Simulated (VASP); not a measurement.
# Al25N25O in VASP: single point with PBEsol

Aim: the single point of Al25N25O with PBEsol.

Everything below comes from runs of VASP 6.6.1. Logs are shortened: lines on timing, memory, paths and dates and some standing lists are left out, and cuts for length are marked.

## 1. The cell of the first run

The cell holds a slab with vacuum, 51 atoms: a = 15.569 Å, b = 15.569 Å, c = 15.000 Å, α = 90.00°, β = 90.00°, γ = 120.00°.

## 2. Single point, PBEsol

INCAR reads:

```
SYSTEM = Al25N25O
PREC = Accurate
ENCUT = 520
EDIFF = 1E-6
ISMEAR = -1
SIGMA = 0.05
LREAL = Auto
LASPH = .TRUE.
NELM = 120
ALGO = Normal
ISIF = 2
LWAVE = .FALSE.
LCHARG = .FALSE.
GGA = PS
NBANDS = 134
GGA_COMPAT = .FALSE.
NELMDL = -8
```

KPOINTS reads:

```
Automatic mesh
0
G
  1 1 1
  0 0 0
```

POSCAR reads:

```
Al25N25O
1.0
   15.5685600000      0.0000000000      0.0000000000
   -7.7842800000     13.4827700000      0.0000000000
    0.0000000000      0.0000000000     15.0000000000
Al N O
25 25 1
Direct
    0.0701200000      0.1360640000      0.5028880000
    0.0690900000      0.3347290000      0.5008560000
    0.0701210000      0.5344240000      0.5028450000
    0.0693570000      0.7346120000      0.5042970000
    0.0693580000      0.9351150000      0.5043250000
    0.2695460000      0.1360690000      0.5028640000
    0.2704460000      0.3372990000      0.4943640000
    0.2704450000      0.5335180000      0.4943430000
    0.2695450000      0.7338470000      0.5028350000
    0.2692820000      0.9348260000      0.5043360000
    0.4690830000      0.1347620000      0.5038520000
    0.4692400000      0.3347270000      0.5008290000
    0.4666600000      0.5335150000      0.4943060000
    0.4692390000      0.7348810000      0.5008320000
    0.4690830000      0.9346910000      0.5038570000
    0.6691900000      0.1347790000      0.5042830000
    0.6692080000      0.3348860000      0.5038220000
    0.6678980000      0.5344220000      0.5028170000
    0.6679030000      0.7338490000      0.5028280000
    0.6692070000      0.9346910000      0.5038470000
    0.8692790000      0.1347640000      0.5038680000
    0.8692790000      0.3348850000      0.5038400000
    0.8691440000      0.5346870000      0.5043230000
    0.8688520000      0.7346110000      0.5042670000
    0.8691450000      0.9348270000      0.5043570000
    0.1361390000      0.0686760000      0.5035450000
    0.1372940000      0.2697620000      0.5000960000
    0.1372940000      0.4678990000      0.5000690000
    0.1361380000      0.6678330000      0.5034900000
    0.1358750000      0.8681230000      0.5045530000
    0.3356850000      0.0685250000      0.5040590000
    0.3360710000      0.2697680000      0.5000910000
    0.3358380000      0.4681010000      0.4446850000
    0.3360720000      0.6666750000      0.5000670000
    0.3356840000      0.8675290000      0.5040480000
    0.5357730000      0.0680710000      0.5042940000
    0.5358460000      0.2681240000      0.5031140000
    0.5341990000      0.4678980000      0.5000260000
    0.5342040000      0.6666740000      0.5000280000
    0.5358450000      0.8680900000      0.5031380000
    0.7359020000      0.0680720000      0.5043330000
    0.7359020000      0.2681980000      0.5043040000
    0.7354460000      0.4682850000      0.5040270000
    0.7352910000      0.6678300000      0.5034640000
    0.7354480000      0.8675310000      0.5040580000
    0.9364410000      0.0685230000      0.5040860000
    0.9358830000      0.2681260000      0.5031280000
    0.9364410000      0.4682860000      0.5040420000
    0.9358460000      0.6680940000      0.5045350000
    0.9358470000      0.8681220000      0.5045620000
    0.3358630000      0.4681170000      0.5553100000
```

Potentials or basis: VASP PAW PBE potentials, release 64 (Al, N, O).

Started as:

```console
$ cat potpaw_PBE.64/Al/POTCAR potpaw_PBE.64/N/POTCAR potpaw_PBE.64/O/POTCAR > POTCAR
$ mpirun -np 1 vasp_gam > vasp.out
```

OUTCAR:

```text
SYSTEM = Al25N25O
   PREC = Accurate
   ENCUT = 520
   EDIFF = 1E-6
   ISMEAR = -1
   LREAL = Auto
   LASPH = .TRUE.
   NELM = 120
   ISIF = 2
   GGA = PS
   NELMDL = -8

 ion  position               nearest neighbor table
   1  0.070  0.136  0.503-  26 1.80  46 1.80  27 1.80   2 3.10   6 3.10  21 3.12   5 3.12   7 3.13
                            25 3.13
   2  0.069  0.335  0.501-  28 1.80  27 1.80  47 1.80   3 3.10   1 3.10  21 3.11  22 3.11   7 3.12
                             8 3.12
   3  0.070  0.534  0.503-  29 1.80  48 1.80  28 1.80   2 3.10   9 3.10  22 3.12   4 3.12   8 3.13
                            23 3.13
   4  0.069  0.735  0.504-  49 1.80  30 1.80  29 1.80  23 3.11  10 3.11   5 3.12  24 3.12   3 3.12
                             9 3.12
   5  0.069  0.935  0.504-  30 1.80  50 1.80  26 1.80  10 3.11  25 3.11   4 3.12  24 3.12   1 3.12
                             6 3.12
   6  0.270  0.136  0.503-  26 1.80  31 1.80  32 1.80  12 3.10   1 3.10  11 3.12   5 3.12   7 3.13
                            10 3.13
   7  0.270  0.337  0.494-  27 1.80  32 1.80  33 1.91  51 1.99  13 3.05   8 3.05   2 3.12  12 3.12
                             6 3.13   1 3.13
   8  0.270  0.534  0.494-  28 1.80  34 1.80  33 1.91  51 1.99  13 3.05   7 3.05   2 3.12  14 3.12
                             3 3.13   9 3.13
   9  0.270  0.734  0.503-  29 1.80  35 1.80  34 1.80  14 3.10   3 3.10  15 3.12   4 3.12   8 3.13
[... 25 lines left out ...]
  22  0.869  0.335  0.504-  47 1.80  42 1.80  48 1.80  23 3.11   2 3.11  17 3.11  16 3.12  21 3.12
                             3 3.12
  23  0.869  0.535  0.504-  49 1.80  48 1.80  43 1.80  17 3.11  22 3.11   4 3.11  24 3.11   3 3.13
                            18 3.13
  24  0.869  0.735  0.504-  49 1.80  50 1.80  44 1.80  25 3.11  23 3.11   4 3.12   5 3.12  19 3.12
                            18 3.12
  25  0.869  0.935  0.504-  50 1.80  46 1.80  45 1.80  21 3.11  20 3.11   5 3.11  24 3.11   1 3.13
                            19 3.13
  26  0.136  0.069  0.504-   1 1.80   6 1.80   5 1.80
  27  0.137  0.270  0.500-   2 1.80   7 1.80   1 1.80
  28  0.137  0.468  0.500-   2 1.80   8 1.80   3 1.80
  29  0.136  0.668  0.503-   9 1.80   3 1.80   4 1.80
  30  0.136  0.868  0.505-  10 1.80   5 1.80   4 1.80
  31  0.336  0.069  0.504-  11 1.80   6 1.80  10 1.80
  32  0.336  0.270  0.500-  12 1.80   7 1.80   6 1.80
  33  0.336  0.468  0.445-  51 1.66  13 1.91   8 1.91   7 1.91
  34  0.336  0.667  0.500-  14 1.80   8 1.80   9 1.80
  35  0.336  0.868  0.504-  15 1.80   9 1.80  10 1.80
  36  0.536  0.068  0.504-  15 1.80  11 1.80  16 1.80
  37  0.536  0.268  0.503-  12 1.80  17 1.80  11 1.80
  38  0.534  0.468  0.500-  12 1.80  13 1.80  18 1.80
  39  0.534  0.667  0.500-  14 1.80  13 1.80  19 1.80
[... 9 lines left out ...]
  49  0.936  0.668  0.505-  23 1.80   4 1.80  24 1.80
  50  0.936  0.868  0.505-  25 1.80   5 1.80  24 1.80
  51  0.336  0.468  0.555-  33 1.66   7 1.99  13 1.99   8 1.99

  LATTYP: Found a hexagonal cell.
 ALAT       =    15.5685600000
 C/A-ratio  =     0.9634802448

  Lattice vectors:

 A1 = (  15.5685600000,   0.0000000000,   0.0000000000)
 A2 = (  -7.7842800000,  13.4827700000,   0.0000000000)
 A3 = (   0.0000000000,   0.0000000000,  15.0000000000)

Analysis of symmetry for initial positions (statically):
=====================================================================
 Subroutine PRICEL returns:
 Original cell was already a primitive cell.

 Routine SETGRP: Setting up the symmetry group for a
 hexagonal supercell.

 Subroutine GETGRP returns: Found  1 space group operations
 (whereof  1 operations were pure point group operations)
 out of a pool of 24 trial point group operations.

The static configuration has the point symmetry C_1 .

Analysis of symmetry for dynamics (positions and initial velocities):
=====================================================================
 Subroutine PRICEL returns:
 Original cell was already a primitive cell.

 Routine SETGRP: Setting up the symmetry group for a
 hexagonal supercell.

 Subroutine GETGRP returns: Found  1 space group operations
 (whereof  1 operations were pure point group operations)
 out of a pool of 24 trial point group operations.

The dynamic configuration has the point symmetry C_1 .

 Subroutine INISYM returns: Found  1 space group operations
 (whereof  1 operations are pure point group operations),
 and found     1 'primitive' translations

----------------------------------------------------------------------------------------
[... 73 lines left out ...]
                 6           6
[... 43 lines left out ...]
                50          50
                51          51

----------------------------------------------------------------------------------------

 KPOINTS: Automatic mesh

Automatic generation of k-mesh.
 Grid dimensions read from file:
 generate k-points for:    1    1    1

 Generating k-lattice:

  Cartesian coordinates                     Fractional coordinates (reciprocal lattice)
     0.064232016  0.037084368  0.000000000     1.000000000  0.000000000  0.000000000
     0.000000000  0.074168735  0.000000000     0.000000000  1.000000000  0.000000000
     0.000000000  0.000000000  0.066666667     0.000000000  0.000000000  1.000000000

  Length of vectors
     0.074168742  0.074168735  0.066666667

  Shift w.r.t. Gamma in fractional coordinates (k-lattice)
     0.000000000  0.000000000  0.000000000

 Subroutine IBZKPT returns following result:
 ===========================================

 Found      1 irreducible k-points:

 Following reciprocal coordinates:
            Coordinates               Weight
  0.000000  0.000000  0.000000      1.000000
   k-points           NKPTS =      1   k-points in BZ     NKDIM =      1   number of bands    NBANDS=    134
   number of dos      NEDOS =    301   number of ions     NIONS =     51
   total plane-waves  NPLWV = ******
   dimension x,y,z NGX =   120 NGY =  120 NGZ =  112
   dimension x,y,z NGXF=   240 NGYF=  240 NGZF=  224
   ions per type =              25  25   1
   NGX,Y,Z   is equivalent  to a cutoff of  12.81, 12.81, 12.41 a.u.
   NGXF,Y,Z  is equivalent  to a cutoff of  25.63, 25.63, 24.83 a.u.
 SYSTEM =  Al25N25O
   PREC   = accura    normal or accurate (medium, high low for compatibility)
   ISTART =      0    job   : 0-new  1-cont  2-samecut
   ICHARG =      2    charge: 1-file 2-atom 10-const
   ISPIN  =      1    spin polarized calculation?
   LNONCOLLINEAR =      F non collinear calculations
   LSORBIT =      F    spin-orbit coupling
   LASPH  =      T    aspherical Exc in radial PAW
   ENCUT  =  520.0 eV  38.22 Ry    6.18 a.u.  28.95 28.95 27.89*2*pi/ulx,y,z
   NELM   =    120;   NELMIN=  2; NELMDL= -8     # of ELM steps
   EDIFF  = 0.1E-05   stopping-criterion for ELM
   LREAL  =      T    real-space projection
   EDIFFG = 0.1E-04   stopping-criterion for IOM
   NSW    =      0    number of steps for IOM
   IBRION =     -1    ionic relax: 0-MD 1-quasi-New 2-CG
   NFREE  =      0    steps in history (QN), initial steepest desc. (CG)
   ISIF   =      2    stress and relaxation
   ISYM   =      2    0-nonsym 1-usesym 2-fastsym
   POTIM  = 0.5000    time-step for ionic-motion
   TEBEG  =    0.0;   TEEND  =   0.0 temperature during run
   PSTRESS=    0.0 pullay stress
   NELECT =     206.0000    total number of electrons
   NUPDOWN=      -1.0000    fix difference up-down
   EMIN   =  10.00;   EMAX   =-10.00  energy-range for DOS
   EFERMI =   0.00;   METHOD = LEGACY
   ISMEAR =    -1;   SIGMA  =   0.05  broadening in eV -4-tet -1-fermi 0-gaus
   EFERMI_NEDOS =   21; number of points for ismear=-14 and -15
   IALGO  =     38    algorithm
   IMIX   =      4    mixing-type and parameters
     AMIX     =   0.40;   BMIX     =  1.00
     AMIX_MAG =   1.60;   BMIX_MAG =  1.00
  volume/ion in A,a.u.               =      61.74       416.62
  Fermi-wavevector in a.u.,A,eV,Ry     =   0.659666  1.246589  5.920706  0.435160
  Thomas-Fermi vector in A             =   1.731873
   LORBIT       =      0    0 simple, 1 ext, 2 COOP (PROOUT), +10 PAW based schemes
   GGA     = PS    functional components
   LHFCALC =     F    Hartree Fock is set to
   AEXX    =    0.0000 exact exchange contribution
   IVDW    =     0    specifies the selected vdW correction
   LEPSILON=     F    determine dielectric tensor
   LRPA    =     F    only Hartree local field effects (RPA)
 non-spin polarized calculation
  energy-cutoff  :      520.00
  volume of cell :     3148.61
 maximum number of plane-waves:     42379
 NGX is ok and might be reduce to   120
   NGX = 57   NGY = 57   NGZ = 55

 number of electron     205.9999999 magnetization

 Free energy of the ion-electron system (eV)
  ---------------------------------------------------
  ext. energy  EPLUGINS =         0.00000000
  ---------------------------------------------------
  free energy    TOTEN  =      -367.42943403 eV

  energy without entropy =     -367.42943403  energy(sigma->0) =     -367.42943403

 E-fermi :  -2.2814     XC(G=0):  -2.7953

 val. band max:       -3.6142679870   @ k =   0.0000   0.0000   0.0000
 cond. band min:      -0.5183330804   @ k =   0.0000   0.0000   0.0000
 fundamental gap:      3.0959349066
 Fermi energy:        -2.2814278446

 k-point     1 :       0.0000    0.0000    0.0000
  band No.  band energies     occupation
      1     -23.6789      2.00000
      2     -17.1470      2.00000
      3     -16.7776      2.00000
      4     -16.7775      2.00000
      5     -16.7521      2.00000
      6     -16.7497      2.00000
[... 107 lines left out ...]
    114       2.0040      0.00000
    115       2.0516      0.00000
 [bands above 115 left out]

------------------------ aborting loop because EDIFF is reached ----------------------------------------

  FORCE on cell =-STRESS in cart. coord.  units (eV):
  Direction    XX          YY          ZZ          XY          YZ          ZX
  --------------------------------------------------------------------------------------
  -------------------------------------------------------------------------------------
  Total       -4.1903225     -4.2535857     -0.2037848      0.0415513      0.0074550      0.0091283
  in kB       -2.1322553     -2.1644469     -0.1036964      0.0211435      0.0037935      0.0046450
  external PRESSURE =      -1.4667995 kB  Pullay stress =       0.0000000 kB

 VOLUME and BASIS-vectors are now :
 -----------------------------------------------------------------------------
  energy-cutoff  :      520.00
  volume of cell :     3148.61
      direct lattice vectors                 reciprocal lattice vectors
    15.568560000  0.000000000  0.000000000     0.064232016  0.037084368  0.000000000
    -7.784280000 13.482770000  0.000000000     0.000000000  0.074168735  0.000000000
     0.000000000  0.000000000 15.000000000     0.000000000  0.000000000  0.066666667

 POSITION                                       TOTAL-FORCE (eV/Angst)
 -----------------------------------------------------------------------------------
      0.03251      1.83452      7.54332         0.002176      0.000492     -0.002674
     -1.52999      4.51307      7.51284         0.004986      0.002251     -0.000064
     -3.06842      7.20552      7.54268         0.003185     -0.000355     -0.002528
     -4.63864      9.90460      7.56446         0.002157     -0.000487      0.000823
     -6.19939     12.60794      7.56488        -0.001520      0.003840      0.002199
      3.13724      1.83459      7.54296         0.000445      0.000849      0.000622
[... 43 lines left out ...]
      7.81209     11.70469      7.56843        -0.001170     -0.001046     -0.001920
      1.58495      6.31151      8.32965         0.001438     -0.000098      0.077809
 -----------------------------------------------------------------------------------
    total drift:                                0.069082      0.060734     -0.029277

  FREE ENERGIE OF THE ION-ELECTRON SYSTEM (eV)
  ---------------------------------------------------
  free  energy   TOTEN  =      -367.4294340314 eV

  energy  without entropy=     -367.4294340314  energy(sigma->0) =     -367.42943403
```

Wall time 30 min (1 thread of Oxide Virtual Turin-like, shared host); peak memory 2.6 GiB.

Results:

| Property | Result |
| --- | --- |
| Free energy | -367.4294 eV |
| Largest force | 0.078 eV/Å |
| Band gap on the k mesh | 3.10 eV |

Forces on the atoms (eV/Å):
```
Al   0.002  0.000 -0.003
Al   0.005  0.002  0.000
Al   0.003  0.000 -0.003
Al   0.002  0.000  0.001
Al  -0.002  0.004  0.002
Al   0.000  0.001  0.001
Al   0.002  0.016 -0.006
Al   0.014 -0.008 -0.006
Al   0.001  0.002 -0.001
Al   0.001  0.002  0.000
Al   0.003  0.003 -0.001
Al   0.003  0.004  0.000
Al  -0.012 -0.009 -0.011
Al   0.006  0.000  0.001
Al   0.002  0.001 -0.001
Al   0.001  0.003  0.000
Al   0.002  0.003  0.002
Al  -0.002  0.002 -0.003
Al   0.001 -0.001 -0.003
Al   0.001  0.001  0.001
Al   0.003  0.002  0.000
Al   0.002  0.004  0.001
Al   0.001  0.001  0.000
Al  -0.002  0.001  0.003
Al   0.001  0.003  0.000
N   -0.001 -0.002  0.000
N   -0.007 -0.002  0.003
N   -0.005 -0.005  0.003
N   -0.001 -0.002  0.000
N   -0.001 -0.001 -0.001
N   -0.001 -0.001  0.000
N    0.002 -0.003  0.002
N   -0.002 -0.001 -0.064
N   -0.001  0.003  0.002
N   -0.001  0.000  0.000
N   -0.001 -0.001  0.000
N    0.001 -0.003  0.000
N    0.002 -0.005  0.003
N   -0.004  0.003  0.003
N   -0.001  0.002  0.000
N   -0.003 -0.001 -0.001
N   -0.002 -0.003 -0.001
N   -0.002 -0.002  0.000
N   -0.001 -0.001  0.001
N   -0.003 -0.001  0.000
N   -0.004  0.000  0.000
N   -0.005 -0.003  0.000
N   -0.002 -0.003  0.000
N   -0.001 -0.001 -0.002
N   -0.001 -0.001 -0.002
O    0.001  0.000  0.078
```

Levels at points of the mesh, in eV from the valence-band top:
```csv
k point,band 99,band 100,band 101,band 102,band 103,band 104,band 105,band 106,band 107,band 108
"(0.00, 0.00, 0.00)",-0.03,-0.03,-0.02,0.00,0.00,3.10,3.14,4.22,4.22,4.23
```

Caveat: the k points lie up to 0.47 Å⁻¹ apart; there is no dipole correction, which matters where the two faces differ; the PAW data sets were made with another functional, which shifts forces and pressure a little.
